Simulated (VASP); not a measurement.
Input of a VASP 6.6.1 run:

The input INCAR:

```
SYSTEM = AlCo
  ALGO = Normal
  EDIFF = 1E-6
  EDIFFG = -0.005
  ENCUT = 600
  GGA = PE
  IBRION = 2
  ISIF = 3
  ISMEAR = -1
  LASPH = .TRUE.
  LCHARG = .FALSE.
  LREAL = .FALSE.
  LWAVE = .FALSE.
  NELM = 60
  NSW = 32
  PREC = Accurate
  PSTRESS = 0.3
  SIGMA = 0.1
```

KPOINTS

```
k-points
0
G
  14 14 14
  0 0 0
```

Contents of POSCAR:

```
AlCo
1.0
    2.8526159840      0.0000000000      0.0000000000
    0.0000000000      2.8526159840      0.0000000000
    0.0000000000      0.0000000000      2.8526159840
Co Al
1 1
Direct
    0.0000000000      0.0000000000      0.0000000000
    0.5000000000      0.5000000000      0.5000000000
```

Potentials or basis: VASP PAW PBE potentials, release 64 (Co, Al).

Command:

```console
$ cat potpaw_PBE.64/Co/POTCAR potpaw_PBE.64/Al/POTCAR > POTCAR
$ mpirun -np 1 vasp_std > vasp.out
```

Problem. Predict the band gap on the k mesh.

Solution. Zero (bands 6 and 7 overlap by 2.63 eV).

Problem. Predict the space group after relaxing (to 0.1 Å).

Solution. Pm-3m (No. 221).

Problem. What does it give for the relaxed cell?

Solution. a = 2.852 Å, b = 2.852 Å, c = 2.852 Å, α = 90.00°, β = 90.00°, γ = 90.00°.

Problem. What does it give for the relaxed volume?

Solution. 11.60 Å³/atom.

Final structure:
```
CELL_PARAMETERS angstrom
2.85209 0.00000 0.00000
0.00000 2.85209 0.00000
0.00000 0.00000 2.85209
ATOMIC_POSITIONS crystal
Co 0.00000 0.00000 0.00000
Al 0.50000 0.50000 0.50000
```

Caveat: the cell is relaxed towards a set pressure, so the run minimises the enthalpy, not the energy; the run has no spin polarisation. Spin polarisation is off, so any magnetic state and its effect on volume and gap are missing.

The PBE cell relaxation behind this (2 atoms in its input) took 40 s on one MPI rank of Intel Xeon 8259CL. The host was shared with other jobs, which can slow a run.
